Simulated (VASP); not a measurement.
A run of VASP 6.6.1 is set up as follows.

Contents of INCAR:

```
SYSTEM = ZrC
ALGO     = Normal         ! electronic algorithm
EDIFF    = 1E-6           ! SCF threshold, eV
ENCUT    = 600            ! plane-wave cutoff, eV
GGA      = PS             ! functional
GGA_COMPAT= .False.      
ISIF     = 2              ! what is computed and relaxed
ISMEAR   = 0              ! smearing method
LASPH    = .True.         ! aspherical terms in the spheres
LCHARG   = .False.        ! write CHGCAR
LREAL    = .False.        ! projectors in reciprocal space
LWAVE    = .False.        ! write WAVECAR
NBANDS   = 15             ! bands
NELM     = 120            ! most SCF steps
PREC     = Accurate       ! precision mode
SIGMA    = 0.1            ! smearing width, eV
```

Contents of KPOINTS:

```
k-points
0
Gamma
  12 12 12
  0 0 0
```

Contents of POSCAR:

```
ZrC
1.0
    3.2188796041      0.0000000000      0.0000000000
   -1.6094398020      2.7876315089      0.0000000000
    1.6094398020      0.9292105029      2.7367775958
Zr C
1 1
Direct
    0.0000000000      0.0000000000      0.0000000000
    0.0000000000      0.5000000000      0.5000000000
```

Potentials or basis: VASP PAW PBE potentials, release 64 (Zr_sv, C).

Run with:

```bash
$ cat potpaw_PBE.64/Zr_sv/POTCAR potpaw_PBE.64/C/POTCAR > POTCAR
$ mpirun -np 1 vasp_std > vasp.out
```

(1) What does it give for the pressure?

(2) Predict the band gap on the k mesh.

## Answers

(1) 9.4 GPa.

(2) zero (bands 8 and 9 overlap by 1.32 eV).

Caveat: the stress differs along the axes, from 0 to 14 GPa; the PAW data sets were made with another functional, which shifts forces and pressure a little.

Timing: the PBEsol single point behind this (2 atoms in its input) took 90 s of wall time on one MPI rank of Intel Xeon 8481C. The host was shared with other jobs.
